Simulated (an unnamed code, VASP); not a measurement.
One calculation of Sc, two programs

File POSCAR:

```
Sc
1.0
    0.0000000000      2.2534712500      2.2705000000
    2.2875287500      0.0000000000      2.2705000000
    2.2875287500      2.2534712500      0.0000000000
Sc
1
Direct
    0.0000000000      0.0000000000      0.0000000000
```

File INCAR.step1:

```
SYSTEM = Sc
  ALGO = Normal
  EDIFF = 1E-4
  ENCUT = 520
  GGA = PE
  ISMEAR = 0
  LASPH = .TRUE.
  LCHARG = .FALSE.
  LREAL = .FALSE.
  LWAVE = .TRUE.
  NBANDS = 12
  NELM = 80
  PREC = Accurate
  SIGMA = 0.15
```

INCAR.step2

```
SYSTEM = Sc
  ALGO = Normal
  EDIFF = 1E-7
  ENCUT = 520
  ISIF = 2
  ISMEAR = 0
  ISTART = 1
  LASPH = .TRUE.
  LCHARG = .FALSE.
  LMIXTAU = .TRUE.
  LREAL = .FALSE.
  LWAVE = .FALSE.
  METAGGA = R2SCAN
  NBANDS = 12
  NELM = 80
  PREC = Accurate
  SIGMA = 0.15
```

KPOINTS

```
k-points
0
G
  18 18 18
  0 0 0
```

Input for the unnamed code:

```yaml
crystal:
  lattice:
    - [0.0, 2.25347125, 2.2705]
    - [2.28752875, 0.0, 2.2705]
    - [2.28752875, 2.25347125, 0.0]
  atoms:
    - { symbol: Sc, position: [0.0, 0.0, 0.0] }
basis:
  ecutwfc: 500
kpoints:
  mp_grid: { grid: [18, 18, 18] }
hamiltonian:
  xc: r2scan
scf:
  occupations: { method: gaussian, width: 0.15 }
output:
  forces: true
  stress: true
  eigenvalues: true
```

Change from the starting cell: strain +0.0075 x Voigt [1, -1, 0, 0, 0, 0], atoms carried along.

Alike in both runs: task single point; functional r2SCAN; k mesh 18 × 18 × 18; occupations gaussian, width 0.15 eV; no spin polarisation.

|  | VASP | unnamed code |
| --- | --- | --- |
| version | VASP 6.6.1 | unnamed code |
| potentials or method | VASP PAW PBE potentials, release 64 (Sc_sv) | scalar-relativistic, plane waves, PAW |
| plane-wave cutoff (eV) | 520 | 500 |
| valence electrons in the cell | 11 | 11 |

The unnamed code gave:

| Quantity | Value |
| --- | --- |
| gap on the k mesh at the Fermi level (eV) | none |
| pressure (GPa) | 4.1 |
| traceless stress, the component that is largest in VASP (GPa) | -0.10 |

Problem. What did VASP give for the same quantities?

Solution. gap on the k mesh at the Fermi level (eV): none; pressure (GPa): 4.3; traceless stress, the component that is largest in VASP (GPa): -0.10.

VASP's potentials were made for PBE, not for r2SCAN. A gap of «none» marks a metal or a gap that the smearing closes. The functional is the same, so the differences come from potentials, cutoffs and numerics.

Run times:

- unnamed code: 27 s of wall time on 1 thread of an Arm Neoverse V1, started by `dft run input.yaml --threads 1 --pin off --max-ram 2560MiB --backend cpu --events-out ev --progress --plain --runs-dir out`.

Each time is that of a single run on a shared host, so it is rough. A run may also have computed things that aren't shown. The unnamed code was a development build. These times show the scale of the cost.
